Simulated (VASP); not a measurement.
**Hf4Si3O16 (a cell with a defect): single point with PBE**

System: Hf4Si3O16 (a cell with a defect).

```
Hf Si O
1.0
     6.64534    0.00000    0.00000
     0.00000    6.64534    0.00000
     0.00000    0.00000    6.01432
Hf Si O
4 3 16
Direct
  0.00018 0.99960 0.01072
  0.50432 0.46942 0.48123
  0.98672 0.49835 0.25261
  0.49731 0.05770 0.78479
  0.99838 0.49865 0.75976
  0.50567 0.98783 0.25279
  0.99808 0.00424 0.51386
  0.00090 0.81586 0.33622
  0.49438 0.35114 0.80978
  0.19490 0.47475 0.59519
  0.68520 0.00239 0.07264
  0.31888 0.98434 0.08008
  0.81977 0.49750 0.57458
  0.00398 0.18071 0.32453
  0.48566 0.76716 0.61791
  0.29343 0.50760 0.23207
  0.81193 0.01551 0.69290
  0.99137 0.68583 0.93724
  0.48497 0.15235 0.44510
  0.99860 0.31598 0.94201
  0.57530 0.78269 0.39451
  0.17843 0.01197 0.70251
  0.68539 0.44416 0.18623
```

```yaml
Program: VASP 6.6.1
Task: single point
Functional: PBE
Potentials_or_basis: VASP PAW PBE potentials, release 64 (Hf_pv, Si, O)
Cutoff: 520 eV
k_mesh: 1 × 1 × 1, shifted
Occupations: fermi-dirac, width 0.01 eV
Spin: no spin polarisation
Dipole_correction: no
Further_INCAR_settings: ALGO = Normal; EDIFF = 1e-06; NBANDS = 91
```

```yaml
Pressure: 2.7 GPa
Largest_force: 0.487 eV/Å
Band_gap_on_the_k_mesh: 0.07 eV
```

Forces in eV/Å, atoms in the order of the input:
```
Hf   0.058  0.125 -0.059
Hf  -0.185 -0.001 -0.196
Hf  -0.113 -0.131 -0.108
Hf  -0.019  0.157 -0.017
Si   0.160 -0.207  0.036
Si  -0.009  0.049 -0.064
Si   0.054 -0.022  0.076
O   -0.016 -0.083 -0.118
O    0.170 -0.233 -0.220
O   -0.122  0.246 -0.021
O    0.110  0.012 -0.127
O   -0.104 -0.025 -0.142
O   -0.076 -0.049 -0.192
O   -0.037  0.098 -0.175
O   -0.056  0.011  0.128
O    0.110 -0.058  0.085
O   -0.125  0.013  0.109
O   -0.002  0.184  0.138
O    0.040  0.123  0.166
O    0.053 -0.189  0.167
O    0.013 -0.140 -0.020
O    0.021 -0.017  0.091
O    0.073  0.135  0.462
```

Stress tensor (GPa, compression positive):
```
 0.77 -0.25 -0.79
-0.25  4.09 -0.36
-0.79 -0.36  3.32
```

Levels at points of the mesh, in eV from the valence-band top:
```tsv
k point	band 72	band 73	band 74	band 75	band 76	band 77
(0.25, 0.25, 0.25)	-0.26	-0.18	-0.10	0.21	3.74	5.14
```

Wall time 6.5 min on 1 thread of Intel(R) Xeon(R) Processor (Emerald Rapids), on a shared host, peak memory 0.37 GiB.

Caveat: spin-orbit coupling is left out, which moves the levels of the heavy elements.
